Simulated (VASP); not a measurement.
# K (Im-3m) in VASP: single point with LDA

Aim: the single point of K with LDA.

Everything below comes from runs of VASP 6.6.1. Logs are shortened: lines on timing, memory, paths and dates and some standing lists are left out, and cuts for length are marked.

**1. The cell of the first run**

The structure is cubic, space group Im-3m (No. 229). The conventional cell has a = 5.225 Å, b = 5.225 Å, c = 5.225 Å, α = 90.00°, β = 90.00°, γ = 90.00°.

**2. Single point, LDA (71.34 Å³/atom)**

INCAR reads:

```
SYSTEM = K
PREC = Accurate
ENCUT = 500
EDIFF = 1E-6
ISMEAR = 0
SIGMA = 0.05
LREAL = .FALSE.
LASPH = .TRUE.
NELM = 120
ALGO = Normal
ISIF = 2
LWAVE = .FALSE.
LCHARG = .FALSE.
NBANDS = 10
GGA_COMPAT = .FALSE.
```

KPOINTS reads:

```
regular mesh
0
G
  12 12 12
  0 0 0
```

POSCAR reads:

```
K
1.0
   -2.6126969775      2.6126969775      2.6126969775
    2.6126969775     -2.6126969775      2.6126969775
    2.6126969775      2.6126969775     -2.6126969775
K
1
Direct
    0.0000000000      0.0000000000      0.0000000000
```

Potentials or basis: VASP PAW LDA potentials, release 64 (K_sv).

Run with:

```console
> cat potpaw_LDA.64/K_sv/POTCAR > POTCAR
> mpirun -np 1 vasp_std > vasp.out
```

OUTCAR:

```text
SYSTEM = K
   PREC = Accurate
   ENCUT = 500
   EDIFF = 1E-6
   ISMEAR = 0
   LREAL = .FALSE.
   LASPH = .TRUE.
   NELM = 120
   ISIF = 2

 ion  position               nearest neighbor table
   1  0.000  0.000  0.000-

  LATTYP: Found a body centered cubic cell.
 ALAT       =     5.2253939550

  Lattice vectors:

 A1 = (  -2.6126969775,   2.6126969775,   2.6126969775)
 A2 = (   2.6126969775,  -2.6126969775,   2.6126969775)
 A3 = (   2.6126969775,   2.6126969775,  -2.6126969775)

Analysis of symmetry for initial positions (statically):
=====================================================================
 Subroutine PRICEL returns:
 Original cell was already a primitive cell.

 Routine SETGRP: Setting up the symmetry group for a
 body centered cubic supercell.

 Subroutine GETGRP returns: Found 48 space group operations
 (whereof 48 operations were pure point group operations)
 out of a pool of 48 trial point group operations.

The static configuration has the point symmetry O_h .

Analysis of symmetry for dynamics (positions and initial velocities):
=====================================================================
 Subroutine PRICEL returns:
 Original cell was already a primitive cell.

 Routine SETGRP: Setting up the symmetry group for a
 body centered cubic supercell.

 Subroutine GETGRP returns: Found 48 space group operations
 (whereof 48 operations were pure point group operations)
 out of a pool of 48 trial point group operations.

The dynamic configuration has the point symmetry O_h .

 Subroutine INISYM returns: Found 48 space group operations
 (whereof 48 operations are pure point group operations),
 and found     1 'primitive' translations

----------------------------------------------------------------------------------------

                                     Primitive cell

  volume of cell :      71.3390

  direct lattice vectors                    reciprocal lattice vectors
    -2.612696978  2.612696978  2.612696978     0.000000000  0.191373131  0.191373131
     2.612696978 -2.612696978  2.612696978     0.191373131  0.000000000  0.191373131
     2.612696978  2.612696978 -2.612696978     0.191373131  0.191373131  0.000000000

  length of vectors
     4.525323910  4.525323910  4.525323910     0.270642477  0.270642477  0.270642477

  position of ions in fractional coordinates (direct lattice)
     0.000000000  0.000000000  0.000000000

[... 79 lines left out ...]
   IBRION =     -1    ionic relax: 0-MD 1-quasi-New 2-CG
   NFREE  =      0    steps in history (QN), initial steepest desc. (CG)
   ISIF   =      2    stress and relaxation
   ISYM   =      2    0-nonsym 1-usesym 2-fastsym
   POTIM  = 0.5000    time-step for ionic-motion
   TEBEG  =    0.0;   TEEND  =   0.0 temperature during run
   PSTRESS=    0.0 pullay stress
   NELECT =       9.0000    total number of electrons
   NUPDOWN=      -1.0000    fix difference up-down
   EMIN   =  10.00;   EMAX   =-10.00  energy-range for DOS
   EFERMI =   0.00;   METHOD = LEGACY
   ISMEAR =     0;   SIGMA  =   0.05  broadening in eV -4-tet -1-fermi 0-gaus
   EFERMI_NEDOS =   21; number of points for ismear=-14 and -15
   IALGO  =     38    algorithm
   IMIX   =      4    mixing-type and parameters
     AMIX     =   0.40;   BMIX     =  1.00
     AMIX_MAG =   1.60;   BMIX_MAG =  1.00
  volume/ion in A,a.u.               =      71.34       481.42
  Fermi-wavevector in a.u.,A,eV,Ry     =   0.821070  1.551597  9.172439  0.674155
  Thomas-Fermi vector in A             =   1.932164
   LORBIT       =      0    0 simple, 1 ext, 2 COOP (PROOUT), +10 PAW based schemes
   GGA     = CA    functional components
   LHFCALC =     F    Hartree Fock is set to
   AEXX    =    0.0000 exact exchange contribution
   IVDW    =     0    specifies the selected vdW correction
   LEPSILON=     F    determine dielectric tensor
   LRPA    =     F    only Hartree local field effects (RPA)
 non-spin polarized calculation
 Gauss-broadening in eV      SIGMA  =   0.05
  energy-cutoff  :      500.00
  volume of cell :       71.34
 maximum number of plane-waves:      1865
 NGX is ok and might be reduce to    36

 number of electron       9.0000000 magnetization

 Free energy of the ion-electron system (eV)
  ---------------------------------------------------
  ext. energy  EPLUGINS =         0.00000000
  ---------------------------------------------------
  free energy    TOTEN  =        -1.15415899 eV

  energy without entropy =       -1.15252224  energy(sigma->0) =       -1.15334061

 E-fermi :  -0.2595     XC(G=0):  -5.9486

 val. band max:       -0.2754708102   @ k =   0.2500   0.2500   0.0000
 cond. band min:      -0.2112241783   @ k =   0.3333   0.1667   0.0000
 fundamental gap:      0.0642466318
 Fermi energy:        -0.2594779293

 k-point     1 :       0.0000    0.0000    0.0000
  band No.  band energies     occupation
      1     -32.0449      2.00000
      2     -15.7223      2.00000
      3     -15.7223      2.00000
      4     -15.7223      2.00000
      5      -2.4520      2.00000
      6       3.9430      0.00000
      7       3.9430      0.00000
      8       3.9430      0.00000
      9       4.8976      0.00000
     10       4.8976      0.00000
[... 287 lines left out ...]
 k-point    24 :       0.4167    0.0833    0.0833
  band No.  band energies     occupation
      1     -32.0397      2.00000
      2     -15.7953      2.00000
      3     -15.7517      2.00000
      4     -15.7272      2.00000
      5       0.3435      0.00000
      6       0.5851      0.00000
      7       2.4882      0.00000
      8       4.3149      0.00000
      9       5.4116      0.00000
     10       5.4144      0.00000

 [... further k-points ...]

------------------------ aborting loop because EDIFF is reached ----------------------------------------

  FORCE on cell =-STRESS in cart. coord.  units (eV):
  Direction    XX          YY          ZZ          XY          YZ          ZX
  --------------------------------------------------------------------------------------
  -------------------------------------------------------------------------------------
  Total       -0.1799918     -0.1799918     -0.1799918     -0.0000000      0.0000000     -0.0000000
  in kB       -4.0423703     -4.0423703     -4.0423703     -0.0000000      0.0000000     -0.0000000
  external PRESSURE =      -4.0423703 kB  Pullay stress =       0.0000000 kB

 VOLUME and BASIS-vectors are now :
 -----------------------------------------------------------------------------
  energy-cutoff  :      500.00
  volume of cell :       71.34
      direct lattice vectors                 reciprocal lattice vectors
    -2.612696978  2.612696978  2.612696978     0.000000000  0.191373131  0.191373131
     2.612696978 -2.612696978  2.612696978     0.191373131  0.000000000  0.191373131
     2.612696978  2.612696978 -2.612696978     0.191373131  0.191373131  0.000000000

 POSITION                                       TOTAL-FORCE (eV/Angst)
 -----------------------------------------------------------------------------------
      0.00000      0.00000      0.00000        -0.000000     -0.000000      0.000000
 -----------------------------------------------------------------------------------
    total drift:                               -0.000000      0.000000      0.000000

  FREE ENERGIE OF THE ION-ELECTRON SYSTEM (eV)
  ---------------------------------------------------
  free  energy   TOTEN  =        -1.1541589889 eV

  energy  without entropy=       -1.1525222357  energy(sigma->0) =       -1.15334061
```

OSZICAR:

```text
N       E                     dE             d eps       ncg     rms          rms(c)
DAV:   1     0.471866176191E+02    0.47187E+02   -0.35002E+03  1440   0.670E+02
DAV:   2     0.519174593103E+00   -0.46667E+02   -0.45931E+02  1554   0.204E+02
DAV:   3    -0.109518233089E+01   -0.16144E+01   -0.16088E+01  2218   0.284E+01
DAV:   4    -0.115400903482E+01   -0.58827E-01   -0.58508E-01  1994   0.473E+00
DAV:   5    -0.115535992482E+01   -0.13509E-02   -0.13506E-02  2178   0.597E-01    0.218E+00
DAV:   6    -0.115441517336E+01    0.94475E-03   -0.18938E-03  2146   0.273E-01    0.136E+00
DAV:   7    -0.115412903486E+01    0.28614E-03   -0.28491E-03  2112   0.312E-01    0.561E-02
DAV:   8    -0.115414925227E+01   -0.20217E-04   -0.18620E-04  1930   0.144E-01    0.210E-02
DAV:   9    -0.115415953165E+01   -0.10279E-04   -0.13388E-05  1870   0.337E-02    0.106E-02
DAV:  10    -0.115415898887E+01    0.54279E-06   -0.50955E-06  2150   0.191E-02
   1 F= -.11541590E+01 E0= -.11533406E+01  d E =-.163675E-02
```

stdout:

```text
POSCAR found type information on POSCAR K
 POSCAR found :  1 types and       1 ions
 scaLAPACK will be used
 LDA part: xc-table for (Slater(with rela. corr.)+CA(PZ))
 , standard interpolation
 POSCAR, INCAR and KPOINTS ok, starting setup
 FFT: planning ... GRIDC
 FFT: planning ... GRID_SOFT
 FFT: planning ... GRID
 WAVECAR not read
 entering main loop
```

Wall time 32 s (1 thread of Intel Xeon (Emerald Rapids), shared host); peak memory 0.19 GiB.

What came out:

```yaml
Free_energy: -1.1542 eV
Pressure: -0.4 GPa
Band_gap_on_the_k_mesh: zero (an odd number of electrons rules out a gap without spin polarisation)
```

The gap in the log of VASP goes by the Fermi energy; the results here count the filled bands.